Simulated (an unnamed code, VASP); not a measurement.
**GeSe in VASP and in the unnamed code**

```
CELL_PARAMETERS angstrom
3.85438 0.00000 0.00000
0.00000 4.26733 0.00000
0.00000 0.00000 39.22352
ATOMIC_POSITIONS crystal
Ge 0.75000 0.59638 0.19395
Ge 0.25000 0.09952 0.26032
Ge 0.75000 0.89593 0.32818
Ge 0.25000 0.39698 0.39934
Ge 0.75000 0.60947 0.46426
Ge 0.25000 0.10947 0.53574
Ge 0.75000 0.89699 0.60066
Ge 0.25000 0.39595 0.67182
Ge 0.75000 0.59952 0.73968
Ge 0.25000 0.09637 0.80604
Se 0.25000 0.00570 0.19606
Se 0.75000 0.50733 0.25727
Se 0.25000 0.49648 0.33485
Se 0.75000 0.99716 0.39257
Se 0.25000 0.00816 0.47116
Se 0.75000 0.50816 0.52884
Se 0.25000 0.49717 0.60743
Se 0.75000 0.99649 0.66515
Se 0.25000 0.00732 0.74273
Se 0.75000 0.50569 0.80394
```

Alike in both runs: functional PBEsol; k mesh 9 × 8 × 1; occupations gaussian, width 0.05 eV; no spin polarisation.

The unnamed code relaxed the structure, and its values are those at the end. VASP's run is a single point on that final structure, the one shown.

|  | VASP | unnamed code |
| --- | --- | --- |
| version | VASP 6.6.1 | unnamed code |
| potentials or method | VASP PAW PBE potentials, release 64 (Ge_d, Se) | scalar-relativistic, plane waves, PAW |
| plane-wave cutoff (eV) | 520 | 420 |
| valence electrons in the cell | 200 | 300 |

|  | VASP | unnamed code | unnamed code less VASP |
| --- | --- | --- | --- |
| gap on the k mesh at the Fermi level (eV) | 0.60 | 0.61 | +0.008 |
| least direct gap on the mesh (eV) | 0.73 | 0.75 | +0.013 |
| rms of the force components (eV/Å) | 0.013 | 0.003 | -0.0100 |

VASP's potentials were made for PBE, not for PBEsol. The functional is the same, so the differences come from potentials, cutoffs and numerics. VASP's potentials hold 200 valence electrons a cell and the unnamed code's 300, so a difference there can come from the potentials and not from the codes. The unnamed code's warnings: xc potential rough in thin density.

How long it took:

- unnamed code: 29 min of wall time on 2 threads of an Intel Xeon at 2.5 GHz (Skylake/Cascade Lake), started by `dft run input.yaml --threads 2 --pin off --max-ram 5120MiB --backend cpu --events-out ev --progress --plain --runs-dir out`.

Each run was timed once on a host shared with other jobs, which can slow it. The unnamed code's time covers its whole relaxation, of 5 steps. The unnamed code was a development build.
